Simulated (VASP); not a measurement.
The system is BaO.

```
CELL_PARAMETERS angstrom
0.00000 2.69386 2.69386
2.69386 0.00000 2.69386
2.69386 2.69386 0.00000
ATOMIC_POSITIONS crystal
Ba 0.00000 0.00000 0.00000
O 0.50000 0.50000 0.50000
```

Base run:

| Property | Result |
| --- | --- |
| Program | VASP 6.6.1 |
| Functional | r2SCAN |
| Potentials or basis | VASP PAW PBE potentials, release 64 (Ba_sv, O) |
| Cutoff | 660 eV |
| k mesh | 8 × 8 × 8 |
| Occupations | fermi-dirac, width 0.05 eV |
| Spin | no spin polarisation |

Its results: band gap on the k mesh 1.98 eV; pressure 10.2 GPa.

Q: The run is repeated on the same cell with these changes: functional from r2SCAN to PBE; cutoff from 660 eV to 600 eV. What comes out?

A: Band gap on the k mesh 1.65 eV; pressure 11.2 GPa.

Caveats: the cell stands under pressure; spin-orbit coupling is left out, which moves the levels of the heavy elements; the PAW data sets were made with another functional, which shifts forces and pressure a little (at least some runs).

A k mesh can miss the band edges.

Wall times with 2 atoms in the input: PBE single point, 19 s on one MPI rank of Intel Xeon Platinum 8259CL (Skylake/Cascade Lake); r2SCAN single point, 32 s on one MPI rank of Intel Xeon 6975P-C (Granite Rapids). The times give a sense of scale, and aren't a controlled comparison. The hosts were shared, so the times are rough.
